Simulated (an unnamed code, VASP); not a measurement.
**One calculation of AlN, two programs**

```
CELL_PARAMETERS angstrom
-3.08862 0.00000 0.00000
0.00000 5.34964 0.00000
1.54431 -2.67482 -4.94358
ATOMIC_POSITIONS crystal
Al 0.99924 0.33257 0.99848
Al 0.49924 0.83257 0.99848
Al 0.24924 0.91591 0.49848
Al 0.74924 0.41591 0.49848
N 0.80826 0.14159 0.61652
N 0.30826 0.64159 0.61652
N 0.05826 0.72493 0.11652
N 0.55826 0.22493 0.11652
```

Alike in both runs: task single point; functional LDA; k mesh 8 × 8 × 8; occupations gaussian, width 0.05 eV; no spin polarisation.

```csv
,VASP,unnamed code
version,VASP 6.6.1,unnamed code
potentials or method,"VASP PAW LDA potentials, release 64 (Al, N), cutoff 520 eV","scalar-relativistic, plane waves, PAW"
valence electrons in the cell,32,32
```

|  | VASP | unnamed code | unnamed code less VASP |
| --- | --- | --- | --- |
| gap on the k mesh at the Fermi level (eV) | 4.42 | 4.42 | -0.007 |
| least direct gap on the mesh (eV) | 4.42 | 4.42 | -0.007 |
| pressure (GPa) | 0.6 | 0.0 | -0.61 |

LDA's correlation is that of Perdew and Zunger in VASP and of Perdew and Wang (1992) in the unnamed code.

How long it took:

- unnamed code: 27 s of wall time on 2 threads of an Arm Neoverse N1, started by `dft run input.yaml --threads 2 --pin off --max-ram 4096MiB --backend cpu --events-out ev --progress --plain --runs-dir out`.

Each run was timed once on a shared host, so it is rough. A run may also have computed things that aren't shown. The unnamed code was a development build.
